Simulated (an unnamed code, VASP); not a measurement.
One calculation of HfTi5N6, two programs

File INCAR:

```
ALGO = Fast
EDIFF = 1E-7
ENCUT = 520
GGA = PE
ISIF = 2
ISMEAR = 0
LASPH = True
LCHARG = False
LREAL = False
LWAVE = False
NBANDS = 62
NELM = 80
PREC = Accurate
SIGMA = 0.1
```

KPOINTS

```
k-points
0
Gamma
  12 12 4
```

The input POSCAR:

```
HfTi5N6
1.0
    3.0477536617      0.0000000000      0.0000000000
   -1.5238768309      2.6394320955      0.0000000000
    0.0000000000      0.0000000000     14.8607944520
Hf Ti N
1 5 6
Direct
    0.0000000000      0.0000000000      0.0000000000
    0.3333333333      0.6666666667      0.1741710865
    0.6666666667      0.3333333333      0.3363523682
    0.0000000000      0.0000000000      0.5000000000
    0.3333333333      0.6666666667      0.6636476318
    0.6666666667      0.3333333333      0.8258289135
    0.3333333333      0.6666666667      0.4183958479
    0.6666666667      0.3333333333      0.5816041521
    0.0000000000      0.0000000000      0.7448233316
    0.3333333333      0.6666666667      0.9090635045
    0.6666666667      0.3333333333      0.0909364955
    0.0000000000      0.0000000000      0.2551766684
```

Input for the unnamed code:

```yaml
crystal:
  lattice:
    - [3.0477536617, 0.0, 0.0]
    - [-1.5238768309, 2.6394320955, 0.0]
    - [0.0, 0.0, 14.860794452]
  atoms:
    - { symbol: Hf, position: [0.0, 0.0, 0.0] }
    - { symbol: Ti, position: [0.3333333333, 0.6666666667, 0.1741710865] }
    - { symbol: Ti, position: [0.6666666667, 0.3333333333, 0.3363523682] }
    - { symbol: Ti, position: [0.0, 0.0, 0.5] }
    - { symbol: Ti, position: [0.3333333333, 0.6666666667, 0.6636476318] }
    - { symbol: Ti, position: [0.6666666667, 0.3333333333, 0.8258289135] }
    - { symbol: "N", position: [0.3333333333, 0.6666666667, 0.4183958479] }
    - { symbol: "N", position: [0.6666666667, 0.3333333333, 0.5816041521] }
    - { symbol: "N", position: [0.0, 0.0, 0.7448233316] }
    - { symbol: "N", position: [0.3333333333, 0.6666666667, 0.9090635045] }
    - { symbol: "N", position: [0.6666666667, 0.3333333333, 0.0909364955] }
    - { symbol: "N", position: [0.0, 0.0, 0.2551766684] }
basis:
  ecutwfc: 420
kpoints:
  mp_grid: { grid: [12, 12, 4] }
  band_path:
    path:
      - [[0.0, 0.0, 0.0], [0.5, 0.0, 0.0], [0.33333333, 0.33333333, 0.0], [0.0, 0.0, 0.0], [0.0, 0.0, 0.5], [0.5, 0.0, 0.5], [0.33333333, 0.33333333, 0.5], [0.0, 0.0, 0.5]]
      - [[0.5, 0.0, 0.5], [0.5, 0.0, 0.0]]
      - [[0.33333333, 0.33333333, 0.5], [0.33333333, 0.33333333, 0.0]]
    npoints: 10
hamiltonian:
  xc: pbe
scf:
  occupations: { method: gaussian, width: 0.1 }
  n_extra_bands: 30
output:
  forces: true
  stress: true
  eigenvalues: true
  populations: true
  dos: { projected: true, de: 0.02, nscf_kmesh: { grid: [15, 15, 5] } }
  bader: false
```

Alike in both runs: task single point; functional PBE; k mesh 12 × 12 × 4; occupations gaussian, width 0.1 eV; no spin polarisation.

|  | VASP | unnamed code |
| --- | --- | --- |
| version | VASP 6.6.1 | unnamed code |
| potentials or method | VASP PAW PBE potentials, release 64 (Hf_pv, Ti_sv, N) | scalar-relativistic, plane waves, PAW |
| plane-wave cutoff (eV) | 520 | 420 |
| valence electrons in the cell | 100 | 116 |

The unnamed code gave:

```
gap on the k mesh at the Fermi level (eV)                     : none
pressure (GPa)                                                : 0.0
traceless stress, the component that is largest in VASP (GPa) : -0.01
rms of the force components (eV/Å)                            : 0.000
```

**Question.** What did VASP give for the same quantities?

**Answer.** gap on the k mesh at the Fermi level (eV): none; pressure (GPa): -0.1; traceless stress, the component that is largest in VASP (GPa): -0.08; rms of the force components (eV/Å): 0.035.

Atom by atom the forces differ by 0.035 eV/Å (rms over components). A gap of «none» marks a metal or a gap that the smearing closes. With one functional, cell and mesh, what is left measures potentials, basis and numerics. VASP's potentials hold 100 valence electrons a cell and the unnamed code's 116, so a difference there can come from the potentials and not from the codes.

Spin-orbit coupling is off throughout.

How long it took:

|  | unnamed code | VASP |
| --- | --- | --- |
| wall time | 38 s | not given |
| run on | 4 threads | 1 core |
| processor | Intel Xeon at 2.7 GHz | virtual AMD Turin |
| launch command | `dft run input.yaml --threads 4 --pin off --max-ram 8192MiB --backend cpu --events-out ev --progress --plain --runs-dir out` | `mpirun -np 1 vasp_std > vasp.out` |

Each run was timed once on a host shared with other jobs, which can slow it. A time includes anything else that the run computed. The unnamed code was a development build.
